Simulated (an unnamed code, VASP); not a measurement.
Given: the input of a run of VASP 6.6.1 on Te2Mo.

The input INCAR:

```
ALGO     = Normal         # electronic algorithm
EDIFF    = 1E-7           # SCF threshold, eV
ENCUT    = 520            # plane-wave cutoff, eV
GGA      = RE             # functional
ISIF     = 2              # what is computed and relaxed
ISMEAR   = -1             # smearing method
IVDW     = 13             # dispersion correction
LASPH    = T              # aspherical terms in the spheres
LCHARG   = F              # write CHGCAR
LREAL    = F              # projectors in reciprocal space
LWAVE    = F              # write WAVECAR
NBANDS   = 35             # bands
NELM     = 60             # most SCF steps
PREC     = Accurate       # precision mode
SIGMA    = 0.05           # smearing width, eV
```

File KPOINTS:

```
k-points
0
Gamma
  4 8 1
```

File POSCAR:

```
Te2Mo
1.0
    6.2756307866      0.0000000000      0.0000000000
    0.0000000000      3.4333648200      0.0000000000
   -0.0845824159      0.0000000000     35.6869671492
Te Mo
4 2
Direct
    0.4292511000      0.7500000000      0.5407035800
    0.5707489000      0.2500000000      0.4592964200
    0.9208478700      0.2500000000      0.5565273200
    0.0791521300      0.7500000000      0.4434726800
    0.1813475600      0.2500000000      0.4974653700
    0.8186524400      0.7500000000      0.5025346300
```

Potentials or basis: VASP PAW PBE potentials, release 64 (Te, Mo_sv).

Command:

```sh
$ cat potpaw_PBE.64/Te/POTCAR potpaw_PBE.64/Mo_sv/POTCAR > POTCAR
$ mpirun -np 1 vasp_std > vasp.out
```

Question: Translate it to the unnamed code. Potentials there: unnamed-code PAW.

Answer: As run (the cutoff follows the program's own potentials):

File input.yaml:

```yaml
crystal:
  lattice:
    - [6.2756307866, 0.0, 0.0]
    - [0.0, 3.43336482, 0.0]
    - [-0.0845824159, 0.0, 35.6869671492]
  atoms:
    - { symbol: Te, position: [0.4292511, 0.75, 0.54070358] }
    - { symbol: Te, position: [0.5707489, 0.25, 0.45929642] }
    - { symbol: Te, position: [0.92084787, 0.25, 0.55652732] }
    - { symbol: Te, position: [0.07915213, 0.75, 0.44347268] }
    - { symbol: Mo, position: [0.18134756, 0.25, 0.49746537] }
    - { symbol: Mo, position: [0.81865244, 0.75, 0.50253463] }
hamiltonian:
  xc: revpbe
  pseudopotentials: { kind: paw }
  dispersion: d4
kpoints:
  mp_grid: { grid: [4, 8, 1] }
scf:
  occupations: { method: fermi_dirac, width: 0.05 }
output:
  forces: true
  stress: true
  eigenvalues: true
```

Potentials or basis: unnamed-code PAW.

The run is started by

```sh
$ dft run input.yaml --threads 2 --pin off --max-ram 5120MiB --backend cpu --events-out ev --progress --plain --runs-dir out
```

Both were run:

|  | VASP | unnamed code | unnamed code less VASP |
| --- | --- | --- | --- |
| gap on the k mesh at the Fermi level (eV) | none | none | - |
| rms of the force components (eV/Å) | 0.312 | 0.311 | -0.0016 |

VASP's potentials were made for PBE, not for revPBE. Atom by atom the forces differ by 0.004 eV/Å (rms over components). A gap of «none» marks a metal or a gap that the smearing closes. VASP's potentials hold 52 valence electrons a cell and the unnamed code's 92, so a difference there can come from the potentials and not from the codes.

Neither program's run includes spin-orbit coupling.

How long it took:

|  | VASP | unnamed code |
| --- | --- | --- |
| wall time | not given | 21 s |
| run on | 1 core | 2 threads |
| processor | Intel Xeon 6975P-C (Granite Rapids) | Arm Neoverse V1 |
| launch command | `mpirun -np 1 vasp_std > vasp.out` | `dft run input.yaml --threads 2 --pin off --max-ram 5120MiB --backend cpu --events-out ev --progress --plain --runs-dir out` |

Each run was timed once on a host shared with other jobs, which can slow it. A time includes anything else that the run computed. The unnamed code was a development build.
